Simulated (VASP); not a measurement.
Crystal: VO2.

```xyz
6
Lattice="4.5072 0.0000 0.0000 0.0000 4.5072 0.0000 0.0000 0.0000 3.0444" Properties=species:S:1:pos:R:3 pbc="T T T"
V     2.2536    2.2536    1.5222
V     0.0000    0.0000    0.0000
O     0.9031    3.6041    1.5222
O     3.6041    0.9031    1.5222
O     3.1567    3.1567    0.0000
O     1.3505    1.3505    0.0000
```

Base run:

```yaml
Program: VASP 6.6.1
Functional: PBE
Potentials_or_basis: VASP PAW PBE potentials, release 64 (V_sv, O)
Cutoff: 600 eV
k_mesh: 6 × 6 × 9
Occupations: fermi-dirac, width 0.05 eV
Spin: collinear spin, ferromagnetic start
Starting_moments: "[2.0, 2.0, 0.0, 0.0, 0.0, 0.0] μB"
Hubbard_terms: V d U = 1.0 eV
```

Its results: band gap on the k mesh zero (filled and empty bands overlap); pressure -4.6 GPa; net moment 2.00 μB per cell; site moments V +1.07; O -0.06 μB; largest force 0.045 eV/Å.

Task: The run is repeated on the same cell with these changes: functional from PBE to LDA; potentials or basis from VASP PAW PBE potentials, release 64 (V_sv, O) to VASP PAW LDA potentials, release 64 (V_sv, O). What comes out?

Result: Band gap on the k mesh zero (filled and empty bands overlap); pressure -20.5 GPa; net moment 2.00 μB per cell; site moments V +1.08; O -0.07 μB; largest force 0.290 eV/Å.

Caveats: the cell stands under tension (at least some runs); the stress differs along the axes, from -33 to -14 GPa (at least some runs).

Wall time of the runs with 6 atoms in the input: LDA+U single point, 8.1 min; PBE+U single point, 8.4 min. They ran on one MPI rank of virtual AMD Turin. Launch command: `mpirun -np 1 vasp_std > vasp.out`. Each time covers all that its run computed. The hosts were shared with other jobs, which can slow a run.
